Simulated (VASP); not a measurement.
# PbSe (I-4m2) in VASP: a series of runs

PbSe is run at these levels: PBE, r2SCAN; tasks: single point.

Program: VASP 6.6.1. These are calculated values, not measurements. Logs are shortened: lines on timing, memory, paths and dates and some standing lists are left out, and cuts for length are marked.

### 1 The cell of the first run

Symmetry: I-4m2, No. 119, tetragonal system. Conventional cell: a = 4.841 Å, b = 4.841 Å, c = 6.924 Å, α = 90.00°, β = 90.00°, γ = 90.00°. Pb (site symmetry -4m2) has 4 Se at 2.98 Å within 3.9 Å. Se (site symmetry -4m2) has 4 Pb at 2.98 Å within 3.9 Å.

### 2 Single point, PBE (uniaxial z strain +1.1%)

INCAR reads:

```
SYSTEM = PbSe
PREC = Accurate ; ENCUT = 500
EDIFF = 1E-6 ; ISMEAR = -1
SIGMA = 0.02 ; LREAL = .FALSE.
LASPH = .TRUE. ; NELM = 120
ALGO = Normal ; ISIF = 2
LWAVE = .FALSE. ; LCHARG = .FALSE.
GGA = PE ; NBANDS = 17
GGA_COMPAT = .FALSE.
```

KPOINTS reads:

```
Automatic mesh
0
G
  6 6 6
  0 0 0
```

POSCAR reads:

```
PbSe
1.0
    0.0000000000      3.4232041391      3.4618863459
    3.4232041391      0.0000000000      3.4618863459
    3.4232041391      3.4232041391      0.0000000000
Pb Se
1 1
Direct
    0.0000000000      0.0000000000      0.0000000000
    0.2500000000      0.2500000000      0.2500000000
```

Potentials or basis: VASP PAW PBE potentials, release 64 (Pb_d, Se).

Launch:

```console
$ cat potpaw_PBE.64/Pb_d/POTCAR potpaw_PBE.64/Se/POTCAR > POTCAR
$ mpirun -np 1 vasp_std > vasp.out
```

OUTCAR:

```text
SYSTEM = PbSe
   PREC = Accurate
   ENCUT = 500
   EDIFF = 1E-6
   ISMEAR = -1
   LREAL = .FALSE.
   LASPH = .TRUE.
   NELM = 120
   ISIF = 2
   GGA = PE

 ion  position               nearest neighbor table
   1  0.000  0.000  0.000-   2 2.98   2 2.98   2 2.98   2 2.98
   2  0.250  0.250  0.250-   1 2.98   1 2.98   1 2.98   1 2.98

  LATTYP: Found a body centered tetragonal cell.
 ALAT       =     4.8411417203
 C/A-ratio  =     1.4301941756

  Lattice vectors:

 A1 = (  -3.4232041391,   0.0000000000,   3.4618863459)
 A2 = (   3.4232041391,   0.0000000000,   3.4618863459)
 A3 = (   0.0000000000,   3.4232041391,  -3.4618863459)

Analysis of symmetry for initial positions (statically):
=====================================================================
 Subroutine PRICEL returns:
 Original cell was already a primitive cell.

 Routine SETGRP: Setting up the symmetry group for a
 body centered tetragonal supercell.

 Subroutine GETGRP returns: Found  8 space group operations
 (whereof  8 operations were pure point group operations)
 out of a pool of 16 trial point group operations.

The static configuration has the point symmetry D_2d.

Analysis of symmetry for dynamics (positions and initial velocities):
=====================================================================
 Subroutine PRICEL returns:
 Original cell was already a primitive cell.

 Routine SETGRP: Setting up the symmetry group for a
 body centered tetragonal supercell.

 Subroutine GETGRP returns: Found  8 space group operations
 (whereof  8 operations were pure point group operations)
 out of a pool of 16 trial point group operations.

The dynamic configuration has the point symmetry D_2d.

 Subroutine INISYM returns: Found  8 space group operations
 (whereof  8 operations are pure point group operations),
 and found     1 'primitive' translations

----------------------------------------------------------------------------------------

                                     Primitive cell

  volume of cell :      81.1350

  direct lattice vectors                    reciprocal lattice vectors
     0.000000000  3.423204139  3.461886346    -0.146061987  0.146061987  0.144429929
     3.423204139  0.000000000  3.461886346     0.146061987 -0.146061987  0.144429929
     3.423204139  3.423204139  0.000000000     0.146061987  0.146061987 -0.144429929

  length of vectors
     4.868571007  4.868571007  4.841141720     0.252048037  0.252048037  0.252048037

  position of ions in fractional coordinates (direct lattice)
     0.000000000  0.000000000  0.000000000
     0.250000000  0.250000000  0.250000000

  ion indices of the primitive-cell ions
   primitive index   ion index
                 1           1
                 2           2

----------------------------------------------------------------------------------------

 KPOINTS: Automatic mesh

Automatic generation of k-mesh.
 Grid dimensions read from file:
 generate k-points for:    6    6    6

 Generating k-lattice:

  Cartesian coordinates                     Fractional coordinates (reciprocal lattice)
    -0.024343665  0.024343665  0.024071655     0.166666667  0.000000000  0.000000000
     0.024343665 -0.024343665  0.024071655     0.000000000  0.166666667  0.000000000
     0.024343665  0.024343665 -0.024071655    -0.000000000 -0.000000000  0.166666667

  Length of vectors
     0.042008006  0.042008006  0.042008006

  Shift w.r.t. Gamma in fractional coordinates (k-lattice)
     0.000000000  0.000000000  0.000000000

 Subroutine IBZKPT returns following result:
 ===========================================

 Found     30 irreducible k-points:

 Following reciprocal coordinates:
            Coordinates               Weight
  0.000000  0.000000  0.000000      1.000000
  0.166667  0.000000  0.000000      8.000000
  0.333333 -0.000000  0.000000      8.000000
  0.500000 -0.000000  0.000000      4.000000
  0.166667  0.166667  0.000000      2.000000
  0.333333  0.166667  0.000000      8.000000
[... 16 lines left out ...]
  0.333333  0.000000  0.333333      4.000000
  0.500000  0.000000  0.333333     16.000000
 [... further k-points ...]
   k-points           NKPTS =     30   k-points in BZ     NKDIM =     30   number of bands    NBANDS=     17
   number of dos      NEDOS =    301   number of ions     NIONS =      2
   total plane-waves  NPLWV =  46656
   dimension x,y,z NGX =    36 NGY =   36 NGZ =   36
   dimension x,y,z NGXF=    72 NGYF=   72 NGZF=   72
   ions per type =               1   1
   NGX,Y,Z   is equivalent  to a cutoff of  12.29, 12.29, 12.36 a.u.
   NGXF,Y,Z  is equivalent  to a cutoff of  24.59, 24.59, 24.72 a.u.
 SYSTEM =  PbSe
   PREC   = accura    normal or accurate (medium, high low for compatibility)
   ISTART =      0    job   : 0-new  1-cont  2-samecut
   ICHARG =      2    charge: 1-file 2-atom 10-const
   ISPIN  =      1    spin polarized calculation?
   LNONCOLLINEAR =      F non collinear calculations
   LSORBIT =      F    spin-orbit coupling
   LASPH  =      T    aspherical Exc in radial PAW
   ENCUT  =  500.0 eV  36.75 Ry    6.06 a.u.   8.88  8.88  8.83*2*pi/ulx,y,z
   NELM   =    120;   NELMIN=  2; NELMDL= -5     # of ELM steps
   EDIFF  = 0.1E-05   stopping-criterion for ELM
   LREAL  =      F    real-space projection
   EDIFFG = 0.1E-04   stopping-criterion for IOM
   NSW    =      0    number of steps for IOM
   IBRION =     -1    ionic relax: 0-MD 1-quasi-New 2-CG
   NFREE  =      0    steps in history (QN), initial steepest desc. (CG)
   ISIF   =      2    stress and relaxation
   ISYM   =      2    0-nonsym 1-usesym 2-fastsym
   POTIM  = 0.5000    time-step for ionic-motion
   TEBEG  =    0.0;   TEEND  =   0.0 temperature during run
   PSTRESS=    0.0 pullay stress
   NELECT =      20.0000    total number of electrons
   NUPDOWN=      -1.0000    fix difference up-down
   EMIN   =  10.00;   EMAX   =-10.00  energy-range for DOS
   EFERMI =   0.00;   METHOD = LEGACY
   ISMEAR =    -1;   SIGMA  =   0.02  broadening in eV -4-tet -1-fermi 0-gaus
   EFERMI_NEDOS =   21; number of points for ismear=-14 and -15
   IALGO  =     38    algorithm
   IMIX   =      4    mixing-type and parameters
     AMIX     =   0.40;   BMIX     =  1.00
     AMIX_MAG =   1.60;   BMIX_MAG =  1.00
  volume/ion in A,a.u.               =      40.57       273.76
  Fermi-wavevector in a.u.,A,eV,Ry     =   1.026476  1.939758 14.335812  1.053652
  Thomas-Fermi vector in A             =   2.160371
   LORBIT       =      0    0 simple, 1 ext, 2 COOP (PROOUT), +10 PAW based schemes
   GGA     = PE    functional components
   LHFCALC =     F    Hartree Fock is set to
   AEXX    =    0.0000 exact exchange contribution
   IVDW    =     0    specifies the selected vdW correction
   LEPSILON=     F    determine dielectric tensor
   LRPA    =     F    only Hartree local field effects (RPA)
 non-spin polarized calculation
  energy-cutoff  :      500.00
  volume of cell :       81.14
 maximum number of plane-waves:      2085
   NGX = 17   NGY = 17   NGZ = 17

 number of electron      20.0000001 magnetization

 Free energy of the ion-electron system (eV)
  ---------------------------------------------------
  ext. energy  EPLUGINS =         0.00000000
  ---------------------------------------------------
  free energy    TOTEN  =        -7.83775851 eV

  energy without entropy =       -7.83775851  energy(sigma->0) =       -7.83775851

 E-fermi :   2.5350     XC(G=0):  -7.6875

 val. band max:        2.1517498636   @ k =  -0.3333   0.5000   0.1667
 cond. band min:       2.8951008512   @ k =   0.5000   0.0000   0.5000
 fundamental gap:      0.7433509876
 Fermi energy:         2.5349849782

 k-point     1 :       0.0000    0.0000    0.0000
  band No.  band energies     occupation
      1     -14.5489      2.00000
      2     -14.5460      2.00000
      3     -14.5460      2.00000
      4     -14.5194      2.00000
      5     -14.5169      2.00000
      6     -10.4734      2.00000
[... 9 lines left out ...]
     16      10.5339      0.00000
     17      11.1725      0.00000

 k-point     2 :       0.1667    0.0000    0.0000
  band No.  band energies     occupation
      1     -14.5532      2.00000
      2     -14.5455      2.00000
      3     -14.5439      2.00000
      4     -14.5192      2.00000
      5     -14.5166      2.00000
      6     -10.3486      2.00000
[... 9 lines left out ...]
     16       9.8044      0.00000
     17      10.6801      0.00000

 k-point     3 :       0.3333   -0.0000    0.0000
  band No.  band energies     occupation
      1     -14.5651      2.00000
      2     -14.5419      2.00000
      3     -14.5403      2.00000
      4     -14.5181      2.00000
      5     -14.5154      2.00000
      6     -10.0634      2.00000
[... 9 lines left out ...]
     16       9.8615      0.00000
     17      11.0155      0.00000

 k-point     4 :       0.5000   -0.0000    0.0000
  band No.  band energies     occupation
      1     -14.5710      2.00000
      2     -14.5405      2.00000
      3     -14.5391      2.00000
      4     -14.5171      2.00000
      5     -14.5143      2.00000
      6      -9.8960      2.00000
[... 9 lines left out ...]
     16      10.5941      0.00000
     17      10.6186      0.00000

 k-point     5 :       0.1667    0.1667    0.0000
  band No.  band energies     occupation
      1     -14.5594      2.00000
      2     -14.5416      2.00000
      3     -14.5416      2.00000
      4     -14.5181      2.00000
      5     -14.5180      2.00000
      6     -10.3075      2.00000
[... 9 lines left out ...]
     16      10.7743      0.00000
     17      11.9650      0.00000

 k-point     6 :       0.3333    0.1667    0.0000
  band No.  band energies     occupation
      1     -14.5689      2.00000
      2     -14.5389      2.00000
      3     -14.5376      2.00000
      4     -14.5184      2.00000
      5     -14.5168      2.00000
      6     -10.0710      2.00000
[... 9 lines left out ...]
     16      10.7244      0.00000
     17      11.7184      0.00000

 k-point     7 :       0.5000    0.1667    0.0000
  band No.  band energies     occupation
      1     -14.5743      2.00000
      2     -14.5385      2.00000
      3     -14.5361      2.00000
      4     -14.5166      2.00000
      5     -14.5166      2.00000
      6      -9.8463      2.00000
[... 9 lines left out ...]
     16      10.7678      0.00000
     17      10.9144      0.00000

 k-point     8 :      -0.3333    0.1667    0.0000
  band No.  band energies     occupation
      1     -14.5711      2.00000
      2     -14.5395      2.00000
      3     -14.5375      2.00000
      4     -14.5187      2.00000
      5     -14.5150      2.00000
      6      -9.9030      2.00000
[... 9 lines left out ...]
     16      10.1069      0.00000
     17      11.2760      0.00000
[... 203 lines left out ...]
      1     -14.5764      2.00000
      2     -14.5370      2.00000
      3     -14.5334      2.00000
      4     -14.5186      2.00000
      5     -14.5164      2.00000
      6      -9.8539      2.00000
[... 9 lines left out ...]
     16      10.9785      0.00000
     17      11.9198      0.00000

 k-point    20 :      -0.3333    0.3333    0.1667
  band No.  band energies     occupation
      1     -14.5786      2.00000
      2     -14.5376      2.00000
      3     -14.5316      2.00000
      4     -14.5191      2.00000
      5     -14.5157      2.00000
      6      -9.7295      2.00000
[... 9 lines left out ...]
     16      10.7710      0.00000
     17      11.8747      0.00000

 k-point    21 :      -0.1667    0.3333    0.1667
  band No.  band energies     occupation
      1     -14.5754      2.00000
      2     -14.5380      2.00000
      3     -14.5336      2.00000
      4     -14.5210      2.00000
      5     -14.5140      2.00000
      6      -9.8503      2.00000
[... 9 lines left out ...]
     16      11.0156      0.00000
     17      11.8973      0.00000

 k-point    22 :      -0.3333    0.5000    0.1667
  band No.  band energies     occupation
      1     -14.5838      2.00000
      2     -14.5342      2.00000
      3     -14.5288      2.00000
      4     -14.5201      2.00000
      5     -14.5156      2.00000
      6      -9.6716      2.00000
[... 9 lines left out ...]
     16      11.5701      0.00000
     17      11.6124      0.00000

 k-point    23 :       0.3333    0.0000    0.3333
  band No.  band energies     occupation
      1     -14.5777      2.00000
      2     -14.5347      2.00000
      3     -14.5329      2.00000
      4     -14.5233      2.00000
      5     -14.5129      2.00000
      6      -9.9111      2.00000
[... 9 lines left out ...]
     16      11.3676      0.00000
     17      13.2283      0.00000

 k-point    24 :       0.5000    0.0000    0.3333
  band No.  band energies     occupation
      1     -14.5824      2.00000
      2     -14.5331      2.00000
      3     -14.5313      2.00000
      4     -14.5231      2.00000
      5     -14.5126      2.00000
      6      -9.7308      2.00000
[... 9 lines left out ...]
     16      11.2700      0.00000
     17      12.5684      0.00000

 [... further k-points ...]

------------------------ aborting loop because EDIFF is reached ----------------------------------------

  FORCE on cell =-STRESS in cart. coord.  units (eV):
  Direction    XX          YY          ZZ          XY          YZ          ZX
  --------------------------------------------------------------------------------------
  -------------------------------------------------------------------------------------
  Total        0.1924976      0.1924976      0.1729684      0.0000000      0.0000000      0.0000000
  in kB        3.8012595      3.8012595      3.4156153      0.0000000      0.0000000      0.0000000
  external PRESSURE =       3.6727114 kB  Pullay stress =       0.0000000 kB

 VOLUME and BASIS-vectors are now :
 -----------------------------------------------------------------------------
  energy-cutoff  :      500.00
  volume of cell :       81.14
      direct lattice vectors                 reciprocal lattice vectors
     0.000000000  3.423204139  3.461886346    -0.146061987  0.146061987  0.144429929
     3.423204139  0.000000000  3.461886346     0.146061987 -0.146061987  0.144429929
     3.423204139  3.423204139  0.000000000     0.146061987  0.146061987 -0.144429929

 POSITION                                       TOTAL-FORCE (eV/Angst)
 -----------------------------------------------------------------------------------
      0.00000      0.00000      0.00000        -0.000000      0.000000      0.000000
      1.71160      1.71160      1.73094         0.000000     -0.000000     -0.000000
 -----------------------------------------------------------------------------------
    total drift:                                0.000000      0.000000     -0.000000

  FREE ENERGIE OF THE ION-ELECTRON SYSTEM (eV)
  ---------------------------------------------------
  free  energy   TOTEN  =        -7.8377585069 eV

  energy  without entropy=       -7.8377585066  energy(sigma->0) =       -7.83775851
```

Wall time 64 s (1 thread of Intel Xeon 8259CL, shared host); peak memory 0.22 GiB.

What came out:

* Free energy: -7.8378 eV
* Pressure: 0.4 GPa
* Band gap on the k mesh: 0.74 eV (least direct gap 1.15 eV)

Caveat: the cell differs from its parent crystal (uniaxial z strain +1.1%); the structure was generated, so it needn't be the stable form of PbSe; spin-orbit coupling is left out, which moves the levels of the heavy elements.

### 3 Single point, r2SCAN (uniaxial z strain +1.1%)

POSCAR is that of step 2.

INCAR.step1 reads:

```
SYSTEM = PbSe
ALGO = Normal ; EDIFF = 1E-5
ENCUT = 550 ; GGA = PE
GGA_COMPAT = .FALSE. ; ISMEAR = 0
LASPH = .TRUE. ; LCHARG = .FALSE.
LREAL = .FALSE. ; LWAVE = .TRUE.
NBANDS = 17 ; NELM = 120
PREC = Accurate ; SIGMA = 0.01
```

INCAR.step2 reads:

```
SYSTEM = PbSe
ALGO = Normal ; EDIFF = 1E-6
ENCUT = 550 ; GGA_COMPAT = .FALSE.
ISIF = 2 ; ISMEAR = 0
ISTART = 1 ; LASPH = .TRUE.
LCHARG = .FALSE. ; LMIXTAU = .TRUE.
LREAL = .FALSE. ; LWAVE = .FALSE.
METAGGA = R2SCAN ; NBANDS = 17
NELM = 120 ; PREC = Accurate
SIGMA = 0.01
```

KPOINTS reads:

```
k-points
0
G
  6 6 6
  0 0 0
```

Potentials or basis: VASP PAW PBE potentials, release 64 (Pb_d, Se).

Launch:

```console
$ cat potpaw_PBE.64/Pb_d/POTCAR potpaw_PBE.64/Se/POTCAR > POTCAR
$ cp INCAR.step1 INCAR
$ mpirun -np 1 vasp_std > vasp.out
$ cp INCAR.step2 INCAR
$ mpirun -np 1 vasp_std > vasp.out
```

OUTCAR:

```text
SYSTEM = PbSe
   EDIFF = 1E-6
   ENCUT = 550
   ISIF = 2
   ISMEAR = 0
   ISTART = 1
   LASPH = .TRUE.
   LREAL = .FALSE.
   METAGGA = R2SCAN
   NELM = 120
   PREC = Accurate

 ion  position               nearest neighbor table
   1  0.000  0.000  0.000-   2 2.98   2 2.98   2 2.98   2 2.98
   2  0.250  0.250  0.250-   1 2.98   1 2.98   1 2.98   1 2.98

  LATTYP: Found a body centered tetragonal cell.
 ALAT       =     4.8411417203
 C/A-ratio  =     1.4301941756

  Lattice vectors:

 A1 = (  -3.4232041391,   0.0000000000,   3.4618863459)
 A2 = (   3.4232041391,   0.0000000000,   3.4618863459)
 A3 = (   0.0000000000,   3.4232041391,  -3.4618863459)

Analysis of symmetry for initial positions (statically):
=====================================================================
 Subroutine PRICEL returns:
 Original cell was already a primitive cell.

 Routine SETGRP: Setting up the symmetry group for a
 body centered tetragonal supercell.

 Subroutine GETGRP returns: Found  8 space group operations
 (whereof  8 operations were pure point group operations)
 out of a pool of 16 trial point group operations.

[... 162 lines left out ...]

 E-fermi :   2.0132     XC(G=0):  -8.1994

 val. band max:        1.9449689879   @ k =  -0.3333   0.5000   0.1667
 cond. band min:       2.8651785641   @ k =   0.5000   0.0000   0.5000
 fundamental gap:      0.9202095761
 Fermi energy:         2.0132279400

 k-point     1 :       0.0000    0.0000    0.0000
  band No.  band energies     occupation
      1     -15.3473      2.00000
      2     -15.3445      2.00000
      3     -15.3445      2.00000
      4     -15.3127      2.00000
      5     -15.3103      2.00000
      6     -11.1927      2.00000
[... 457 lines left out ...]
      4     -15.3166      2.00000
      5     -15.3058      2.00000
      6     -10.4100      2.00000
[... 9 lines left out ...]
     16      11.5439      0.00000
     17      12.8354      0.00000

 [... further k-points ...]

------------------------ aborting loop because EDIFF is reached ----------------------------------------

  FORCE on cell =-STRESS in cart. coord.  units (eV):
  Direction    XX          YY          ZZ          XY          YZ          ZX
  --------------------------------------------------------------------------------------
  -------------------------------------------------------------------------------------
  Total       -0.1819059     -0.1819059     -0.1989235      0.0000000      0.0000000      0.0000000
  in kB       -3.5921042     -3.5921042     -3.9281511      0.0000000      0.0000000      0.0000000
  external PRESSURE =      -3.7041198 kB  Pullay stress =       0.0000000 kB

 VOLUME and BASIS-vectors are now :
 -----------------------------------------------------------------------------
  energy-cutoff  :      550.00
  volume of cell :       81.14
      direct lattice vectors                 reciprocal lattice vectors
     0.000000000  3.423204139  3.461886346    -0.146061987  0.146061987  0.144429929
     3.423204139  0.000000000  3.461886346     0.146061987 -0.146061987  0.144429929
     3.423204139  3.423204139  0.000000000     0.146061987  0.146061987 -0.144429929

 POSITION                                       TOTAL-FORCE (eV/Angst)
 -----------------------------------------------------------------------------------
      0.00000      0.00000      0.00000         0.000000     -0.000000      0.000000
      1.71160      1.71160      1.73094        -0.000000      0.000000     -0.000000
 -----------------------------------------------------------------------------------
    total drift:                                0.000000      0.000000     -0.000000

  FREE ENERGIE OF THE ION-ELECTRON SYSTEM (eV)
  ---------------------------------------------------
  free  energy   TOTEN  =       -71.4475093503 eV

  energy  without entropy=      -71.4475093503  energy(sigma->0) =      -71.44750935
```

Run time: 4.8 min. Hardware: 1 thread of Intel Xeon 8259CL, shared host; peak memory 0.28 GiB.

Results:

* Free energy: -71.4475 eV
* Pressure: -0.4 GPa
* Band gap on the k mesh: 0.92 eV (least direct gap 1.35 eV)

Caveat: the cell differs from its parent crystal (uniaxial z strain +1.1%); the structure was generated, so it needn't be the stable form of PbSe; the PAW data sets were made with another functional, which shifts forces and pressure a little; spin-orbit coupling is left out, which moves the levels of the heavy elements. A k mesh can miss the band edges.
